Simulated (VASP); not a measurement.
A run of VASP 6.6.1 is set up as follows.

File INCAR:

```
SYSTEM = B
  PREC = Accurate
  ENCUT = 520
  EDIFF = 1E-6
  ISMEAR = 0
  SIGMA = 0.1
  LREAL = .False.
  LASPH = .True.
  NELM = 60
  ALGO = Normal
  ISIF = 2
  LWAVE = .False.
  LCHARG = .False.
  GGA = PE
  NBANDS = 18
```

KPOINTS

```
regular mesh
0
Gamma
  4 4 4
  0 0 0
```

POSCAR

```
B
1.0
    3.4151456095      0.0000000000      0.0000000000
    0.0000000000      3.4151456095      0.0000000000
    0.0000000000      0.0000000000      3.4151456095
B
6
Direct
    0.2500000000      0.5000000000      0.0000000000
    0.7500000000      0.5000000000      0.0000000000
    0.0000000000      0.2500000000      0.5000000000
    0.0000000000      0.7500000000      0.5000000000
    0.5000000000      0.0000000000      0.2500000000
    0.5000000000      0.0000000000      0.7500000000
```

Potentials or basis: VASP PAW PBE potentials, release 64 (B).

Command:

```bash
$ cat potpaw_PBE.64/B/POTCAR > POTCAR
$ mpirun -np 1 vasp_std > vasp.out
```

Problem. What does it give for the pressure?

Solution. -0.1 GPa.

Problem. What does it give for the band gap on the k mesh?

Solution. Zero (bands 9 and 10 overlap by 9.35 eV).

Caveat: the k points lie up to 0.46 Å⁻¹ apart, too coarse for converged energies and pressures of a metal.

Run time: the PBE single point behind this (6 atoms in its input) took 4.2 s on one MPI rank of AMD EPYC 9R45 (Zen 5). The host was shared with other jobs.
